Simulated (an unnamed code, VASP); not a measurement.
**Sc3Al in VASP and in the unnamed code**

```
Sc Al
1.0
     2.74412    0.00000    0.00000
    -1.37206    2.37648    0.00000
     0.00000    0.00000    9.85847
Sc Al
3 1
Direct
  0.00000 0.00000 0.00000
  0.33333 0.66667 0.75479
  0.33333 0.66667 0.24521
  0.00000 0.00000 0.50000
```

Change from the starting cell: species swapped into the Cd3Hg type (P-6m2, No. 187).

Alike in both runs: task single point; functional PBE; k mesh 6 × 6 × 2; occupations gaussian, width 0.1 eV; no spin polarisation.

|  | VASP | unnamed code |
| --- | --- | --- |
| version | VASP 6.6.1 | unnamed code |
| potentials or method | VASP PAW PBE potentials, release 64 (Sc_sv, Al), cutoff 520 eV | scalar-relativistic, plane waves, PAW |
| valence electrons in the cell | 36 | 36 |

```tsv
	VASP	unnamed code	unnamed code less VASP
gap on the k mesh at the Fermi level (eV)	none	none	-
rms of the force components (eV/Å)	0.546	0.542	-0.0035
```

Atom by atom the forces differ by 0.004 eV/Å (rms over components). A gap of «none» marks a metal or a gap that the smearing closes. The functional is the same, so the differences come from potentials, cutoffs and numerics.

The k mesh is coarse, so the values compare programs but aren't converged.

Run times:

|  | VASP | unnamed code |
| --- | --- | --- |
| wall time | not given | 2 s |
| run on | 1 core | 1 thread |
| processor | AMD EPYC 7571 | Arm Neoverse V1 |
| launch command | `mpirun -np 1 vasp_std > vasp.out` | `dft run input.yaml --threads 1 --pin off --max-ram 2560MiB --backend cpu --events-out ev --progress --plain --runs-dir out` |

Each time is that of a single run on a shared host, so it is rough. A time includes anything else that the run computed. The unnamed code was a development build.
